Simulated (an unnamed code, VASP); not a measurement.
Bi: VASP beside the unnamed code

INCAR

```
SYSTEM = Bi
PREC = Accurate ; ENCUT = 500
EDIFF = 1E-6 ; ISMEAR = -1
SIGMA = 0.1 ; LREAL = .False.
LASPH = .True. ; NELM = 120
ALGO = Normal ; ISIF = 2
LWAVE = .False. ; LCHARG = .False.
GGA = PE ; NBANDS = 14
GGA_COMPAT = .False.
```

File KPOINTS:

```
Automatic mesh
0
Gamma
  11 11 11
  0 0 0
```

POSCAR

```
Bi
1.0
    0.0000000000      2.5943890000      2.5943890000
    2.5943890000      0.0000000000      2.5943890000
    2.5943890000      2.5943890000      0.0000000000
Bi
1
Direct
    0.0000000000      0.0000000000      0.0000000000
```

Input for the unnamed code:

```yaml
crystal:
  lattice:
    - [0.0, 2.594389, 2.594389]
    - [2.594389, 0.0, 2.594389]
    - [2.594389, 2.594389, 0.0]
  atoms:
    - { symbol: Bi, position: [0.0, 0.0, 0.0] }
  symmetry: { tolerance: 0.0003 }
kpoints:
  mp_grid: { grid: [11, 11, 11], shift: [0, 0, 0] }
  band_path:
    path:
      - [0.0, 0.0, 0.0]
      - [0.5, 0.0, 0.5]
      - [0.625, 0.25, 0.625]
      - [0.375, 0.375, 0.75]
      - [0.0, 0.0, 0.0]
      - [0.5, 0.5, 0.5]
      - [0.5, 0.25, 0.75]
      - [0.5, 0.0, 0.5]
    npoints: 8
magnetization:
  spin_polarized: false
scf:
  occupations: { method: fermi_dirac }
  lower_state_search: "off"
  max_iter: 200
hamiltonian:
  pseudopotentials: { kind: paw }
  xc: pbe
basis:
  ecutwfc: 420
  fft_grid_basis: typed
output:
  forces: true
  stress: true
  eigenvalues: true
  bader: true
  populations: true
  elf: true
  write_potential: true
  volumetric_format: npy
  dos:
    e_range: [-12, 8]
    de: 0.05
    projected: { site_lists: { Bi: [Bi] } }
checkpoint:
  read: saved_state
```

Alike in both runs: task single point; functional PBE; k mesh 11 × 11 × 11; no spin polarisation.

```csv
,VASP,unnamed code
version,VASP 6.6.1,unnamed code
potentials or method,"VASP PAW PBE potentials, release 64 (Bi_d)",PAW plane waves
plane-wave cutoff (eV),500,420
occupations,"fermi-dirac, width 0.1 eV",fermi-dirac
valence electrons in the cell,15,15
```

|  | VASP | unnamed code | unnamed code less VASP |
| --- | --- | --- | --- |
| pressure (GPa) | -3.8 | -3.8 | +0.06 |

Neither program's run includes spin-orbit coupling.
